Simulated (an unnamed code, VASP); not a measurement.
## TlCl in VASP and in the unnamed code

```
CELL_PARAMETERS angstrom
3.83400 0.00000 0.00000
0.00000 3.83400 0.00000
0.00000 0.00000 3.83400
ATOMIC_POSITIONS crystal
Tl 0.00000 0.00000 0.00000
Cl 0.50000 0.50000 0.50000
```

Alike in both runs: functional HSE06; k mesh 6 × 6 × 6; occupations fermi-dirac, width 0.05 eV; no spin polarisation.

|  | VASP | unnamed code |
| --- | --- | --- |
| version | VASP 6.6.1 | unnamed code |
| potentials or method | VASP PAW PBE potentials, release 64 (Tl_d, Cl) | unnamed-code PAW |
| plane-wave cutoff (eV) | 400 | 420 |
| valence electrons in the cell | 20 | 20 |
| task | single point | band structure |

```tsv
	VASP	unnamed code	unnamed code less VASP
gap on the k mesh at the Fermi level (eV)	2.84	2.83	-0.005
least direct gap on the mesh (eV)	2.84	2.83	-0.005
pressure (GPa)	0.9	1.0	+0.11
```

Spin-orbit coupling is off throughout.

Time and hardware:

|  | VASP | unnamed code |
| --- | --- | --- |
| wall time | not given | 38 s |
| run on | 1 core | 2 threads |
| processor | AMD EPYC 7R13 (Zen 3) | AMD EPYC 7R13 (Zen 3) |
| GPUs | none | 1 NVIDIA H100 GPU |
| launch command | `mpirun -np 1 vasp_std > vasp.out` | not recorded |

Each time is that of a single run on a shared host, so it is rough. A run may also have computed things that aren't shown. The unnamed code was a development build. These times show the scale of the cost.
